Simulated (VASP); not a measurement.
A run of VASP 6.6.1:

Contents of INCAR:

```
  PREC = Accurate
  ENCUT = 520
  EDIFF = 1E-6
  ISMEAR = 0
  SIGMA = 0.1
  LREAL = False
  LASPH = True
  NELM = 150
  ALGO = Normal
  ISIF = 2
  LWAVE = False
  LCHARG = True
  ISPIN = 2
  MAGMOM = 1 0 0 0 0
  LORBIT = 11
  LMAXMIX = 4
  GGA = PE
  IVDW = 12
  LELF = True
  LVHAR = True
  NBANDS = 24
```

File KPOINTS:

```
Automatic mesh
0
Gamma
  6 6 4
```

The input POSCAR:

```
TiB4
1.0
    1.5194068106     -2.5919255432      0.0000000000
    1.5194068106      2.5919255432      0.0000000000
   -0.5351510141      0.0000000000      4.8591972299
Ti B
1 4
Direct
    0.0000000000      0.0000000000      0.0000000000
    0.5806493677      0.2411295889      0.6716414265
    0.2411295889      0.5806493677      0.6716414265
    0.7588704111      0.4193506323      0.3283585735
    0.4193506323      0.7588704111      0.3283585735
```

Potentials or basis: VASP PAW PBE potentials, release 64 (Ti_sv, B).

Launch:

```console
$ cat potpaw_PBE.64/Ti_sv/POTCAR potpaw_PBE.64/B/POTCAR > POTCAR
$ mpirun -np 1 vasp_std > vasp.out
```

Hardware: 1 thread of Intel Xeon 8259CL, with other jobs on the host.

Q: How long does it take, and how much memory?

A: Run time: 100 s on 1 thread of Intel Xeon 8259CL, on a shared host, peak memory 0.22 GiB. Counts: scf iterations 15, k points 47.
